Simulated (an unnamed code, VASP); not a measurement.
# One calculation of SrCl2, two programs

POSCAR

```
SrCl2
1.0
    4.4315527210      0.0000000000      0.0000000000
   -2.2157763605      3.8378372346      0.0000000000
    0.0000000000      0.0000000000     30.6433977160
Sr Cl
1 2
Direct
    0.0000000000      0.0000000000      0.2937011125
    0.3333333333      0.6666666667      0.3391457155
    0.6666666667      0.3333333333      0.2482565095
```

The input INCAR.step1:

```
ALGO = Normal
DIPOL = 0.5 0.5 0.294
EDIFF = 1E-4
ENCUT = 520
GGA = PE
IDIPOL = 3
ISMEAR = 0
LASPH = T
LCHARG = F
LDIPOL = T
LREAL = F
LWAVE = T
NBANDS = 19
NELM = 100
PREC = Accurate
SIGMA = 0.01
```

The input INCAR.step2:

```
ALGO = Normal
DIPOL = 0.5 0.5 0.294
EDIFF = 1E-6
ENCUT = 520
IDIPOL = 3
ISIF = 2
ISMEAR = 0
ISTART = 1
LASPH = T
LCHARG = F
LDIPOL = T
LMIXTAU = T
LREAL = F
LWAVE = F
METAGGA = R2SCAN
NBANDS = 19
NELM = 100
PREC = Accurate
SIGMA = 0.01
```

Contents of KPOINTS:

```
k-points
0
Gamma
  6 6 1
```

Input for the unnamed code:

```yaml
crystal:
  lattice:
    - [4.431552721, 0.0, 0.0]
    - [-2.2157763605, 3.8378372346, 0.0]
    - [0.0, 0.0, 30.643397716]
  atoms:
    - { symbol: Sr, position: [0.0, 0.0, 0.2937011125] }
    - { symbol: Cl, position: [0.3333333333, 0.6666666667, 0.3391457155] }
    - { symbol: Cl, position: [0.6666666667, 0.3333333333, 0.2482565095] }
  periodic: [true, true, false]
kpoints:
  mp_grid: { grid: [6, 6, 1] }
  band_path:
    path:
      - [0.0, 0.0, 0.0]
      - [0.5, 0.0, 0.0]
      - [0.3333333333, 0.3333333333, 0.0]
      - [-0.135417, 0.270833, 0.0]
    npoints: 1
hamiltonian:
  xc: r2scan
scf:
  occupations: { method: fixed }
  n_extra_bands: 4
output:
  forces: true
  stress: true
  eigenvalues: true
```

Alike in both runs: task single point; functional r2SCAN; k mesh 6 × 6 × 1; no spin polarisation.

|  | VASP | unnamed code |
| --- | --- | --- |
| version | VASP 6.6.1 | unnamed code |
| potentials or method | VASP PAW PBE potentials, release 64 (Sr_sv, Cl) | plane waves, PAW |
| plane-wave cutoff (eV) | 520 | 500 |
| occupations | gaussian, width 0.01 eV | fixed |
| valence electrons in the cell | 24 | 24 |

```tsv
	VASP	unnamed code	unnamed code less VASP
gap on the k mesh at the Fermi level (eV)	6.62	6.62	0.000
rms of the force components (eV/Å)	0.007	0.002	-0.0050
```

VASP's potentials were made for PBE, not for r2SCAN. Atom by atom the forces differ by 0.009 eV/Å (rms over components).

Cost of the runs:

- unnamed code: 14 s of wall time on 2 threads of an Arm Neoverse V1, started by `dft run input.yaml --threads 2 --pin off --max-ram 2764MiB --backend cpu --events-out ev --progress --plain --runs-dir out`.

Each run was timed once on a host shared with other jobs, which can slow it. A run may also have computed things that aren't shown. The unnamed code was a development build. These times show the scale of the cost.
